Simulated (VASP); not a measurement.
Here is a VASP 6.6.1 calculation.

File INCAR:

```
SYSTEM = Sb5Se
  ALGO = Fast
  EDIFF = 1E-6
  ENCUT = 520
  GGA = PE
  ISIF = 2
  ISMEAR = -1
  LASPH = .True.
  LCHARG = .False.
  LREAL = .False.
  LWAVE = .False.
  NBANDS = 24
  NELM = 60
  PREC = Accurate
  SIGMA = 0.1
```

KPOINTS

```
k-points
0
Gamma
  6 6 8
  0 0 0
```

POSCAR

```
Sb5Se
1.0
    6.0039066421      0.0000000027      0.0000000000
   -3.0019533234      5.1995356727      0.0000000000
    0.0000000000      0.0000000000      5.6272777773
Sb Se
5 1
Direct
    0.3333333333      0.6666666667      0.0000000000
    0.6666666667      0.3333333333      0.0000000000
    0.5000000000      0.0000000000      0.5000000000
    0.5000000000      0.5000000000      0.5000000000
    0.0000000000      0.5000000000      0.5000000000
    0.0000000000      0.0000000000      0.0000000000
```

Potentials or basis: VASP PAW PBE potentials, release 64 (Sb, Se).

Launch:

```sh
$ cat potpaw_PBE.64/Sb/POTCAR potpaw_PBE.64/Se/POTCAR > POTCAR
$ mpirun -np 1 vasp_std > vasp.out
```

Predict the band gap on the k mesh.

zero (an odd number of electrons rules out a gap without spin polarisation).

Estimate the pressure.

0.0 GPa.

Stress tensor (GPa, compression positive):
```
-0.05  0.00  0.00
 0.00 -0.05  0.00
 0.00  0.00  0.22
```

Caveat: spin-orbit coupling is left out, which moves the levels of the heavy elements; an odd number of electrons without spin polarisation forces a metal; a magnetic or distorted state may lie lower.

Timing: the PBE single point behind this (6 atoms in its input) needed 5.2 min of wall time on one MPI rank of virtual AMD Turin. The host was shared, so the time is rough.
